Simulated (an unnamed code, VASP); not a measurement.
**Ge: VASP beside the unnamed code**

```xyz
2
Lattice="0.0000 2.8288 2.7581 2.8288 0.0000 2.7581 2.8288 2.8288 0.0000" Properties=species:S:1:pos:R:3 pbc="T T T"
Ge    2.8288    2.8288    2.7581
Ge    4.2432    4.2432    4.1371
```

Change from the starting cell: strain +0.000 along x and y, -0.025 along z, atoms carried along.

Alike in both runs: task single point; functional PBEsol; k mesh 14 × 14 × 14; occupations gaussian, width 0.15 eV; no spin polarisation.

```csv
,VASP,unnamed code
version,VASP 6.6.1,unnamed code
potentials or method,"VASP PAW PBE potentials, release 64 (Ge_d)","scalar-relativistic, plane waves, PAW"
plane-wave cutoff (eV),520,420
valence electrons in the cell,28,28
```

The unnamed code gave:

```
gap on the k mesh at the Fermi level (eV)                     : none
pressure (GPa)                                                : 2.6
traceless stress, the component that is largest in VASP (GPa) : 1.16
```

Task: Which values does VASP return?

Result: gap on the k mesh at the Fermi level (eV): none; pressure (GPa): 2.5; traceless stress, the component that is largest in VASP (GPa): 1.17.

VASP's potentials were made for PBE, not for PBEsol. A gap of «none» marks a metal or a gap that the smearing closes.

How long it took:

- unnamed code: 15 s of wall time on 1 thread of an Intel Xeon at 2.7 GHz, started by `dft run input.yaml --threads 1 --pin off --max-ram 2560MiB --backend cpu --events-out ev --progress --plain --runs-dir out`.

Each run was timed once on a host shared with other jobs, which can slow it. A run may also have computed things that aren't shown. The unnamed code was a development build. These times show the scale of the cost.
